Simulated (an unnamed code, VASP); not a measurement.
## One calculation of PbS, two programs

```
CELL_PARAMETERS angstrom
8.39232 0.00000 0.00000
0.00000 5.93426 0.00000
0.00000 0.00000 24.29424
ATOMIC_POSITIONS crystal
Pb 0.25000 0.50000 0.32930
Pb 0.75000 0.50000 0.32930
Pb 0.50000 0.00000 0.41566
Pb 0.00000 0.00000 0.41566
Pb 0.72237 0.49935 0.50597
Pb 0.25190 0.49880 0.51116
Pb 0.00074 0.99830 0.59278
Pb 0.49108 0.99898 0.59437
S 0.25000 0.00000 0.32930
S 0.75000 0.00000 0.32930
S 0.50000 0.50000 0.41566
S 0.00000 0.50000 0.41566
S 0.74667 0.99850 0.50641
S 0.24639 0.99851 0.51586
S 0.00642 0.49866 0.59588
S 0.49499 0.49874 0.58584
```

Alike in both runs: task single point; functional PBE; dispersion D3(BJ); k mesh 2 × 3 × 1; occupations gaussian, width 0.05 eV; no spin polarisation.

|  | VASP | unnamed code |
| --- | --- | --- |
| version | VASP 6.6.1 | unnamed code |
| potentials or method | VASP PAW PBE potentials, release 64 (Pb_d, S) | scalar-relativistic, plane waves, PAW |
| plane-wave cutoff (eV) | 400 | 420 |
| valence electrons in the cell | 160 | 160 |

```csv
,VASP,unnamed code,unnamed code less VASP
gap on the k mesh at the Fermi level (eV),1.30,1.29,-0.002
least direct gap on the mesh (eV),1.30,1.29,-0.002
rms of the force components (eV/Å),0.449,0.449,-0.0003
```

Neither program's run includes spin-orbit coupling.

Time and hardware:

|  | VASP | unnamed code |
| --- | --- | --- |
| wall time | not given | 17 s |
| run on | 1 core | 4 threads |
| processor | virtual AMD Turin | Arm Neoverse V2 |
| launch command | `mpirun -np 1 vasp_std > vasp.out` | `dft run input.yaml --threads 4 --pin off --max-ram 12288MiB --backend cpu --events-out ev --progress --plain --runs-dir out` |

Each time is that of a single run on a host shared with other jobs, which can slow it. A run may also have computed things that aren't shown. The unnamed code was a development build.
